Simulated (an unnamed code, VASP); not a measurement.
**RbSrCl3: VASP beside the unnamed code**

INCAR

```
SYSTEM = RbSrCl3
  PREC = Accurate
  ENCUT = 520
  EDIFF = 1E-6
  ISMEAR = 0
  SIGMA = 0.05
  LREAL = .False.
  LASPH = .True.
  NELM = 60
  ALGO = Normal
  ISIF = 2
  LWAVE = .False.
  LCHARG = .False.
  GGA = CA
  NBANDS = 28
```

The input KPOINTS:

```
regular mesh
0
Gamma
  4 4 4
  0 0 0
```

File POSCAR:

```
RbSrCl3
1.0
    5.6963040000      0.0000000000      0.0000000000
    0.0000000000      5.6963040000      0.0000000000
    0.0000000000      0.0000000000      5.6963040000
Rb Sr Cl
1 1 3
Direct
    0.5000000000      0.5000000000      0.4561118929
    0.0000000000      0.0000000000      0.0000000000
    0.5000000000      0.0000000000      0.0000000000
    0.0000000000      0.5000000000      0.0000000000
    0.0000000000      0.0000000000      0.5000000000
```

Input for the unnamed code:

```yaml
crystal:
  lattice:
    - [5.696304, 0.0, 0.0]
    - [0.0, 5.696304, 0.0]
    - [0.0, 0.0, 5.696304]
  atoms:
    - { symbol: Rb, position: [0.5, 0.5, 0.4561118929] }
    - { symbol: Sr, position: [0.0, 0.0, 0.0] }
    - { symbol: Cl, position: [0.5, 0.0, 0.0] }
    - { symbol: Cl, position: [0.0, 0.5, 0.0] }
    - { symbol: Cl, position: [0.0, 0.0, 0.5] }
basis:
  ecutwfc: 420
kpoints:
  mp_grid: { grid: [4, 4, 4] }
hamiltonian:
  xc: lda
scf:
  occupations: { method: gaussian, width: 0.05 }
output:
  forces: true
  stress: true
  eigenvalues: true
```

Change from the starting cell: all Rb atoms moved -0.250 Å, as atom 1 along Cartesian [0 0 1].

Alike in both runs: task single point; functional LDA; k mesh 4 × 4 × 4; occupations gaussian, width 0.05 eV; no spin polarisation.

```csv
,VASP,unnamed code
version,VASP 6.6.1,unnamed code
potentials or method,"VASP PAW LDA potentials, release 64 (Rb_sv, Sr_sv, Cl)","scalar-relativistic, plane waves, PAW"
plane-wave cutoff (eV),520,420
valence electrons in the cell,40,40
```

|  | VASP | unnamed code | unnamed code less VASP |
| --- | --- | --- | --- |
| gap on the k mesh at the Fermi level (eV) | 4.24 | 4.23 | -0.009 |
| least direct gap on the mesh (eV) | 4.45 | 4.45 | -0.001 |
| pressure (GPa) | -2.2 | -2.3 | -0.07 |
| rms of the force components (eV/Å) | 0.041 | 0.042 | +0.0002 |

LDA's correlation is that of Perdew and Zunger in VASP and of Perdew and Wang (1992) in the unnamed code. Atom by atom the forces differ by 0.000 eV/Å (rms over components).
